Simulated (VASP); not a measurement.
Write the native input for VASP 6.6.1 that does the following.

- Task: relaxation of cell and atoms
- Functional: PBE
- Potentials or basis: VASP PAW PBE potentials, release 64 (Mg, W_sv)
- Cutoff: 600 eV
- k mesh: 6 × 6 × 6
- Occupations: gaussian, width 0.2 eV
- Spin: no spin polarisation
- Dipole correction: no
- Further INCAR settings: ALGO = Normal; EDIFF = 1e-07; IBRION = 2; EDIFFG = -0.08; NSW = 36; ISIF = 3

The structure of MgW lies in POSCAR:

```
MgW
1.0
    3.3008665700      0.0000000000      0.0000000000
    0.0000000000      3.3008665700      0.0000000000
    0.0000000000      0.0000000000      3.3008665700
Mg W
1 1
Direct
    0.5000000000      0.5000000000      0.5000000000
    0.0000000000      0.0000000000      0.0000000000
```

The cell was generated, and may not be a known phase.

The input as run:

INCAR

```
SYSTEM = MgW
  PREC = Accurate
  ENCUT = 600
  EDIFF = 1E-7
  ISMEAR = 0
  SIGMA = 0.2
  LREAL = .False.
  LASPH = .True.
  NELM = 120
  ALGO = Normal
  ISIF = 3
  LWAVE = .False.
  LCHARG = .False.
  GGA = PE
  IBRION = 2
  NSW = 36
  EDIFFG = -0.08
  GGA_COMPAT = .False.
  NELMIN = 4
```

KPOINTS

```
Automatic mesh
0
Gamma
  6 6 6
  0 0 0
```

Potentials or basis: VASP PAW PBE potentials, release 64 (Mg, W_sv).

The run is started by

```bash
$ cat potpaw_PBE.64/Mg/POTCAR potpaw_PBE.64/W_sv/POTCAR > POTCAR
$ mpirun -np 1 vasp_std > vasp.out
```

It gave:

```
Relaxed volume                        : 17.06 Å³/atom
Relaxed cell                          : a = 3.243 Å, b = 3.243 Å, c = 3.243 Å, α = 90.00°, β = 90.00°, γ = 90.00°
Space group after relaxing (to 0.1 Å) : Pm-3m (No. 221)
Energy gained by relaxing             : 18.8 meV/atom
Ionic steps                           : 3
Pressure after relaxing               : 0.0 GPa
Band gap on the k mesh                : zero (bands 8 and 9 overlap by 3.49 eV)
```

Caveat: spin-orbit coupling is left out, which moves the levels of the heavy elements.

Wall time 26 s on 1 thread of Intel Xeon 8481C (shared host), peak memory 0.17 GiB.
